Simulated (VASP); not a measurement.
# InP (F-43m) in VASP: further runs

The runs below take InP through single point, with PBE.

Program: VASP 6.6.1. These are calculated values, not measurements. Logs are shortened: lines on timing, memory, paths and dates and some standing lists are left out, and cuts for length are marked.

## (1) The cell of the first run

Symmetry: F-43m, No. 216, cubic system. The conventional cell has a = 5.960 Å, b = 5.960 Å, c = 5.960 Å, α = 90.00°, β = 90.00°, γ = 90.00°. Within 3.4 Å of In (site symmetry -43m) lie 4 P at 2.58 Å. Within 3.4 Å of P (site symmetry -43m) lie 4 In at 2.58 Å.

## (2) Single point, PBE

Contents of INCAR:

```
SYSTEM = InP
PREC = Accurate
ENCUT = 500
EDIFF = 1E-6
ISMEAR = 0
SIGMA = 0.1
LREAL = .FALSE.
LASPH = .TRUE.
NELM = 120
ALGO = Normal
ISIF = 2
LWAVE = .FALSE.
LCHARG = .FALSE.
GGA = PE
NBANDS = 26
GGA_COMPAT = .FALSE.
```

Contents of KPOINTS:

```
Automatic mesh
0
G
  4 4 4
  0 0 0
```

Contents of POSCAR:

```
InP
1.0
    4.2143259697      0.0000000000      0.0000000000
    0.0000000000      4.2143259697      0.0000000000
    0.0000000000      0.0000000000      5.9599570160
In P
2 2
Direct
    0.0000000000      0.0000000000      0.0000000000
    0.5000000000      0.5000000000      0.5000000000
    1.0000000000      0.5000000000      0.2500000000
    0.5000000000      1.0000000000      0.7500000000
```

Potentials or basis: VASP PAW PBE potentials, release 64 (In_d, P).

Command:

```console
> cat potpaw_PBE.64/In_d/POTCAR potpaw_PBE.64/P/POTCAR > POTCAR
> mpirun -np 1 vasp_std > vasp.out
```

OUTCAR:

```text
SYSTEM = InP
   PREC = Accurate
   ENCUT = 500
   EDIFF = 1E-6
   ISMEAR = 0
   LREAL = .FALSE.
   LASPH = .TRUE.
   NELM = 120
   ISIF = 2
   GGA = PE

 ion  position               nearest neighbor table
   1  0.000  0.000  0.000-   3 2.58   4 2.58   3 2.58   4 2.58
   2  0.500  0.500  0.500-   3 2.58   4 2.58   4 2.58   3 2.58
   3  0.000  0.500  0.250-   1 2.58   2 2.58   1 2.58   2 2.58
   4  0.500  0.000  0.750-   1 2.58   2 2.58   2 2.58   1 2.58

  LATTYP: Found a simple tetragonal cell.
 ALAT       =     4.2143259697
 C/A-ratio  =     1.4142135798

  Lattice vectors:

 A1 = (   4.2143259697,   0.0000000000,   0.0000000000)
 A2 = (   0.0000000000,   4.2143259697,   0.0000000000)
 A3 = (   0.0000000000,   0.0000000000,   5.9599570160)

Analysis of symmetry for initial positions (statically):
=====================================================================
 Subroutine PRICEL returns following result:

  LATTYP: Found a face centered cubic cell.
 ALAT       =     5.9599569793

  Lattice vectors:

 A1 = (  -2.1071629849,  -2.1071629849,  -2.9799785080)
 A2 = (   2.1071629848,  -2.1071629848,  -2.9799785080)
 A3 = (   0.0000000000,  -4.2143259697,  -0.0000000000)

   2 primitive cells build up your supercell.

 Routine SETGRP: Setting up the symmetry group for a
 simple tetragonal supercell.

 Subroutine GETGRP returns: Found  8 space group operations
 (whereof  8 operations were pure point group operations)
 out of a pool of 16 trial point group operations.

The static configuration has the point symmetry D_2d.

Analysis of symmetry for dynamics (positions and initial velocities):
=====================================================================
 Subroutine PRICEL returns following result:

  LATTYP: Found a face centered cubic cell.
 ALAT       =     5.9599569793

  Lattice vectors:

 A1 = (  -2.1071629849,  -2.1071629849,  -2.9799785080)
 A2 = (   2.1071629848,  -2.1071629848,  -2.9799785080)
 A3 = (   0.0000000000,  -4.2143259697,  -0.0000000000)

   2 primitive cells build up your supercell.

 Routine SETGRP: Setting up the symmetry group for a
 simple tetragonal supercell.

 Subroutine GETGRP returns: Found  8 space group operations
 (whereof  8 operations were pure point group operations)
 out of a pool of 16 trial point group operations.

The dynamic configuration has the point symmetry D_2d.

 Subroutine INISYM returns: Found  8 space group operations
 (whereof  8 operations are pure point group operations),
 and found     2 'primitive' translations

----------------------------------------------------------------------------------------

                                     Primitive cell

  volume of cell :      52.9260

  direct lattice vectors                    reciprocal lattice vectors
    -2.107162985 -2.107162985 -2.979978508    -0.237285869  0.000000000 -0.167786445
     2.107162985 -2.107162985 -2.979978508     0.237285869  0.000000000 -0.167786445
     0.000000000 -4.214325970 -0.000000000    -0.000000000 -0.237285869  0.167786445

  length of vectors
     4.214325996  4.214325996  4.214325970     0.290614650  0.290614650  0.290614650

  position of ions in fractional coordinates (direct lattice)
     0.000000000  0.000000000  0.000000000
     0.750000000  0.750000000  0.750000000

  ion indices of the primitive-cell ions
   primitive index   ion index
                 1           1
                 2           3

----------------------------------------------------------------------------------------

 KPOINTS: Automatic mesh

Automatic generation of k-mesh.
 Grid dimensions read from file:
 generate k-points for:    4    4    4

 Generating k-lattice:

  Cartesian coordinates                     Fractional coordinates (reciprocal lattice)
     0.059321467  0.000000000  0.000000000     0.250000000  0.000000000  0.000000000
     0.000000000  0.059321467  0.000000000     0.000000000  0.250000000  0.000000000
     0.000000000  0.000000000  0.041946611     0.000000000  0.000000000  0.250000000

  Length of vectors
     0.059321467  0.059321467  0.041946611

  Shift w.r.t. Gamma in fractional coordinates (k-lattice)
     0.000000000  0.000000000  0.000000000

 Subroutine IBZKPT returns following result:
 ===========================================

 Found     18 irreducible k-points:

 Following reciprocal coordinates:
            Coordinates               Weight
  0.000000  0.000000  0.000000      1.000000
  0.250000  0.000000  0.000000      4.000000
  0.500000  0.000000  0.000000      2.000000
  0.250000  0.250000  0.000000      4.000000
  0.500000  0.250000  0.000000      4.000000
  0.500000  0.500000  0.000000      1.000000
[... 10 lines left out ...]
  0.500000  0.250000  0.500000      4.000000
  0.500000  0.500000  0.500000      1.000000
   k-points           NKPTS =     18   k-points in BZ     NKDIM =     18   number of bands    NBANDS=     26
   number of dos      NEDOS =    301   number of ions     NIONS =      4
   total plane-waves  NPLWV =  49152
   dimension x,y,z NGX =    32 NGY =   32 NGZ =   48
   dimension x,y,z NGXF=    64 NGYF=   64 NGZF=   96
   ions per type =               2   2
   NGX,Y,Z   is equivalent  to a cutoff of  12.62, 12.62, 13.39 a.u.
   NGXF,Y,Z  is equivalent  to a cutoff of  25.25, 25.25, 26.78 a.u.
 SYSTEM =  InP
   PREC   = accura    normal or accurate (medium, high low for compatibility)
   ISTART =      0    job   : 0-new  1-cont  2-samecut
   ICHARG =      2    charge: 1-file 2-atom 10-const
   ISPIN  =      1    spin polarized calculation?
   LNONCOLLINEAR =      F non collinear calculations
   LSORBIT =      F    spin-orbit coupling
   LASPH  =      T    aspherical Exc in radial PAW
   ENCUT  =  500.0 eV  36.75 Ry    6.06 a.u.   7.68  7.68 10.87*2*pi/ulx,y,z
   NELM   =    120;   NELMIN=  2; NELMDL= -5     # of ELM steps
   EDIFF  = 0.1E-05   stopping-criterion for ELM
   LREAL  =      F    real-space projection
   EDIFFG = 0.1E-04   stopping-criterion for IOM
   NSW    =      0    number of steps for IOM
   IBRION =     -1    ionic relax: 0-MD 1-quasi-New 2-CG
   NFREE  =      0    steps in history (QN), initial steepest desc. (CG)
   ISIF   =      2    stress and relaxation
   ISYM   =      2    0-nonsym 1-usesym 2-fastsym
   POTIM  = 0.5000    time-step for ionic-motion
   TEBEG  =    0.0;   TEEND  =   0.0 temperature during run
   PSTRESS=    0.0 pullay stress
   NELECT =      36.0000    total number of electrons
   NUPDOWN=      -1.0000    fix difference up-down
   EMIN   =  10.00;   EMAX   =-10.00  energy-range for DOS
   EFERMI =   0.00;   METHOD = LEGACY
   ISMEAR =     0;   SIGMA  =   0.10  broadening in eV -4-tet -1-fermi 0-gaus
   EFERMI_NEDOS =   21; number of points for ismear=-14 and -15
   IALGO  =     38    algorithm
   IMIX   =      4    mixing-type and parameters
     AMIX     =   0.40;   BMIX     =  1.00
     AMIX_MAG =   1.60;   BMIX_MAG =  1.00
  volume/ion in A,a.u.               =      26.46       178.58
  Fermi-wavevector in a.u.,A,eV,Ry     =   1.142727  2.159441 17.766832  1.305825
  Thomas-Fermi vector in A             =   2.279424
   LORBIT       =      0    0 simple, 1 ext, 2 COOP (PROOUT), +10 PAW based schemes
   GGA     = PE    functional components
   LHFCALC =     F    Hartree Fock is set to
   AEXX    =    0.0000 exact exchange contribution
   IVDW    =     0    specifies the selected vdW correction
   LEPSILON=     F    determine dielectric tensor
   LRPA    =     F    only Hartree local field effects (RPA)
 non-spin polarized calculation
 Gauss-broadening in eV      SIGMA  =   0.10
  energy-cutoff  :      500.00
  volume of cell :      105.85
 maximum number of plane-waves:      2725
 NGX is ok and might be reduce to    32

 number of electron      36.0000017 magnetization

 Free energy of the ion-electron system (eV)
  ---------------------------------------------------
  ext. energy  EPLUGINS =         0.00000000
  ---------------------------------------------------
  free energy    TOTEN  =       -16.74101006 eV

  energy without entropy =      -16.74098174  energy(sigma->0) =      -16.74099590

 E-fermi :   4.8979     XC(G=0):  -9.0555

 val. band max:        4.6717962777   @ k =   0.0000   0.0000   0.0000
 cond. band min:       5.1022555124   @ k =   0.0000   0.0000   0.0000
 fundamental gap:      0.4304592347
 Fermi energy:         4.8978573736

 k-point     1 :       0.0000    0.0000    0.0000
  band No.  band energies     occupation
      1      -9.5958      2.00000
      2      -9.4435      2.00000
      3      -9.4435      2.00000
      4      -9.4413      2.00000
      5      -9.3585      2.00000
      6      -9.3561      2.00000
[... 18 lines left out ...]
     25      13.0146      0.00000
     26      13.5751      0.00000

 k-point     2 :       0.2500    0.0000    0.0000
  band No.  band energies     occupation
      1      -9.5720      2.00000
      2      -9.4811      2.00000
      3      -9.4301      2.00000
      4      -9.4222      2.00000
      5      -9.3818      2.00000
      6      -9.3683      2.00000
[... 18 lines left out ...]
     25      12.0341      0.00000
     26      12.0790      0.00000

 k-point     3 :       0.5000    0.0000    0.0000
  band No.  band energies     occupation
      1      -9.5350      2.00000
      2      -9.5350      2.00000
      3      -9.4037      2.00000
      4      -9.4037      2.00000
      5      -9.3987      2.00000
      6      -9.3987      2.00000
[... 398 lines left out ...]
 k-point    17 :       0.5000    0.2500    0.5000
  band No.  band energies     occupation
      1      -9.5519      2.00000
      2      -9.5519      2.00000
      3      -9.4026      2.00000
      4      -9.4026      2.00000
      5      -9.3841      2.00000
      6      -9.3841      2.00000
[... 18 lines left out ...]
     25      11.7396      0.00000
     26      11.7396      0.00000

 k-point    18 :       0.5000    0.5000    0.5000
  band No.  band energies     occupation
      1      -9.5687      2.00000
      2      -9.5687      2.00000
      3      -9.3935      2.00000
      4      -9.3935      2.00000
      5      -9.3601      2.00000
      6      -9.3601      2.00000
[... 18 lines left out ...]
     25      10.8764      0.00000
     26      10.8764      0.00000

------------------------ aborting loop because EDIFF is reached ----------------------------------------

  FORCE on cell =-STRESS in cart. coord.  units (eV):
  Direction    XX          YY          ZZ          XY          YZ          ZX
  --------------------------------------------------------------------------------------
  -------------------------------------------------------------------------------------
  Total        0.0763766      0.0763766     -0.2534959      0.0000000      0.0000000      0.0000000
  in kB        1.1560363      1.1560363     -3.8369149      0.0000000      0.0000000      0.0000000
  external PRESSURE =      -0.5082808 kB  Pullay stress =       0.0000000 kB

 VOLUME and BASIS-vectors are now :
 -----------------------------------------------------------------------------
  energy-cutoff  :      500.00
  volume of cell :      105.85
      direct lattice vectors                 reciprocal lattice vectors
     4.214325970  0.000000000  0.000000000     0.237285869  0.000000000  0.000000000
     0.000000000  4.214325970  0.000000000     0.000000000  0.237285869  0.000000000
     0.000000000  0.000000000  5.959957016     0.000000000  0.000000000  0.167786445

 POSITION                                       TOTAL-FORCE (eV/Angst)
 -----------------------------------------------------------------------------------
      0.00000      0.00000      0.00000        -0.000000     -0.000000     -0.000000
      2.10716      2.10716      2.97998         0.000000     -0.000000      0.000000
      0.00000      2.10716      1.48999        -0.000000      0.000000     -0.000000
      2.10716      0.00000      4.46997        -0.000000      0.000000     -0.000000
 -----------------------------------------------------------------------------------
    total drift:                                0.000000      0.000000     -0.000000

  FREE ENERGIE OF THE ION-ELECTRON SYSTEM (eV)
  ---------------------------------------------------
  free  energy   TOTEN  =       -16.7410100617 eV

  energy  without entropy=      -16.7409817370  energy(sigma->0) =      -16.74099590
```

It took 32 s on 1 thread of Intel Xeon (Emerald Rapids), shared host; peak memory 0.22 GiB.

The run converged, but its numbers aren't listed here, since they failed a check.

Caveat: the result breaks the symmetry of the cell; semilocal functionals underestimate gaps, and a narrow one can read as zero; spin-orbit coupling is left out, which moves the levels of the heavy elements.

## (3) Single point, PBE

Contents of INCAR:

```
SYSTEM = InP
  PREC = Accurate
  ENCUT = 500
  EDIFF = 1E-6
  ISMEAR = 0
  SIGMA = 0.02
  LREAL = .FALSE.
  LASPH = .TRUE.
  NELM = 120
  ALGO = Normal
  ISIF = 2
  LWAVE = .FALSE.
  LCHARG = .FALSE.
  GGA = PE
  NBANDS = 26
  GGA_COMPAT = .FALSE.
```

Contents of KPOINTS:

```
Automatic mesh
0
G
  8 8 6
  0 0 0
```

POSCAR is that of step 2.

Potentials or basis: VASP PAW PBE potentials, release 64 (In_d, P).

Command:

```console
> cat potpaw_PBE.64/In_d/POTCAR potpaw_PBE.64/P/POTCAR > POTCAR
> mpirun -np 1 vasp_std > vasp.out
```

Wall time 91 s (1 thread of Intel Xeon (Emerald Rapids), shared host); peak memory 0.29 GiB.

Results (log left out):

```yaml
Free_energy: -16.8154 eV
Pressure: -0.1 GPa
Band_gap_on_the_k_mesh: 0.44 eV
```

Levels at points of the mesh, in eV from the valence-band top:
```
           k point  band 15  band 16  band 17  band 18  band 19  band 20  band 21  band 22
(0.00, 0.00, 0.00)    -2.16     0.00     0.00     0.00     0.44     1.85     2.26     4.09
(0.50, 0.00, 0.00)    -2.63    -2.63    -0.95    -0.95     2.88     2.88     4.99     4.99
(0.50, 0.50, 0.00)    -2.16    -2.16    -2.16    -2.16     1.85     1.85     2.26     2.26
(0.00, 0.00, 0.50)    -1.30    -1.30    -1.30    -1.30     2.52     2.52     2.99     2.99
(0.50, 0.00, 0.50)    -0.90    -0.90    -0.90    -0.90     1.38     1.38     4.80     4.80
(0.50, 0.50, 0.50)    -2.75    -2.75    -2.69    -2.69     4.17     4.17     4.29     4.29
```

Caveat: semilocal functionals underestimate gaps, and a narrow one can read as zero; spin-orbit coupling is left out, which moves the levels of the heavy elements.

## (4) Single point, PBE

Contents of INCAR:

```
  PREC = Accurate
  ENCUT = 500
  EDIFF = 1E-6
  ISMEAR = 0
  SIGMA = 0.02
  LREAL = F
  LASPH = T
  NELM = 120
  ALGO = Normal
  ISIF = 2
  LWAVE = F
  LCHARG = F
  GGA = PE
  NBANDS = 26
  GGA_COMPAT = F
```

Contents of KPOINTS:

```
Automatic mesh
0
Gamma
  8 8 6
```

POSCAR is that of step 3.

Command:

```console
> cat potpaw_PBE.64/In_d/POTCAR potpaw_PBE.64/P/POTCAR > POTCAR
> mpirun -np 1 vasp_std > vasp.out
```

Wall time 74 s (1 thread of Intel Xeon (Emerald Rapids), shared host); peak memory 0.29 GiB.

It converged, with:

- Free energy: -16.8154 eV
- Pressure: -0.1 GPa
- Band gap on the k mesh: 0.44 eV

Levels at points of the mesh, in eV from the valence-band top:
```
           k point  band 15  band 16  band 17  band 18  band 19  band 20  band 21  band 22
(0.00, 0.00, 0.00)    -2.16     0.00     0.00     0.00     0.44     1.85     2.26     4.09
(0.50, 0.00, 0.00)    -2.63    -2.63    -0.95    -0.95     2.88     2.88     4.99     4.99
(0.50, 0.50, 0.00)    -2.16    -2.16    -2.16    -2.16     1.85     1.85     2.26     2.26
(0.00, 0.00, 0.50)    -1.30    -1.30    -1.30    -1.30     2.52     2.52     2.99     2.99
(0.50, 0.00, 0.50)    -0.90    -0.90    -0.90    -0.90     1.38     1.38     4.80     4.80
(0.50, 0.50, 0.50)    -2.75    -2.75    -2.69    -2.69     4.17     4.17     4.29     4.29
```

Caveat: semilocal functionals underestimate gaps, and a narrow one can read as zero; spin-orbit coupling is left out, which moves the levels of the heavy elements.
